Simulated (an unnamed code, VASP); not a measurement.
# Two plane-wave programs on CaO

```xyz
2
Lattice="0.0000 2.3770 2.3770 2.3770 0.0000 2.3770 2.3770 2.3770 0.0000" Properties=species:S:1:pos:R:3 pbc="T T T"
Ca    0.0000    0.0000    0.0000
O     2.3770    2.3770    2.3770
```

Alike in both runs: task single point; functional LDA; k mesh 8 × 8 × 8; occupations gaussian, width 0.02 eV; no spin polarisation.

```csv
,VASP,unnamed code
version,VASP 6.6.1,unnamed code
potentials or method,"VASP PAW LDA potentials, release 64 (Ca_sv, O), cutoff 600 eV","scalar-relativistic, plane waves, PAW"
valence electrons in the cell,16,16
```

|  | VASP | unnamed code | unnamed code less VASP |
| --- | --- | --- | --- |
| gap on the k mesh at the Fermi level (eV) | 3.44 | 3.47 | +0.027 |
| least direct gap on the mesh (eV) | 3.81 | 3.84 | +0.028 |
| pressure (GPa) | -2.8 | -3.6 | -0.80 |

LDA's correlation is that of Perdew and Zunger in VASP and of Perdew and Wang (1992) in the unnamed code.

Cost of the runs:

- unnamed code: 0.38 s of wall time on 4 threads of an Arm Neoverse V1, started by `dft run input.yaml --threads 4 --pin off --max-ram 10240MiB --backend cpu --events-out ev --progress --plain --runs-dir out`.

Each time is that of a single run on a shared host, so it is rough. A time includes anything else that the run computed. The unnamed code was a development build.
